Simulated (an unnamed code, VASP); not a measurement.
**Two plane-wave programs on Na**

```xyz
2
Lattice="5.0119 0.0000 0.0000 -2.5059 4.3404 0.0000 0.0000 0.0000 3.6482" Properties=species:S:1:pos:R:3 pbc="T T T"
Na    0.0000    2.8936    1.8241
Na    2.5059    1.4468    1.8241
```

Alike in both runs: task relaxation of cell and atoms; functional PBE; k mesh 6 × 6 × 6; occupations gaussian, width 0.1 eV; no spin polarisation.

```csv
,VASP,unnamed code
version,VASP 6.6.1,unnamed code
potentials or method,"VASP PAW PBE potentials, release 64 (Na_pv), cutoff 600 eV","scalar-relativistic, plane waves, PAW"
valence electrons in the cell,14,18
```

The unnamed code gave:

- gap on the k mesh at the Fermi level, each at its own relaxed structure (eV): none
- relaxed volume (Å³/atom): 48.04
- relaxed cell length with the largest relative difference (Å): 5.732

Question: Which values does VASP return?

Answer: gap on the k mesh at the Fermi level, each at its own relaxed structure (eV): none; relaxed volume (Å³/atom): 49.91; relaxed cell length with the largest relative difference (Å): 5.812.

A gap of «none» marks a metal or a gap that the smearing closes. VASP's potentials hold 14 valence electrons a cell and the unnamed code's 18, so a difference there can come from the potentials and not from the codes.

Noted on VASP's run: the volume moved by over 15 %.

Time and hardware:

- unnamed code: 21 s of wall time on 1 thread of an Intel Xeon at 2.5 GHz (Skylake/Cascade Lake), started by `dft run input.yaml --threads 1 --pin off --max-ram 2560MiB --backend cpu --events-out ev --progress --plain --runs-dir out`.

Each run was timed once on a shared host, so it is rough. The unnamed code's time covers its whole relaxation, of 6 steps. The unnamed code was a development build.
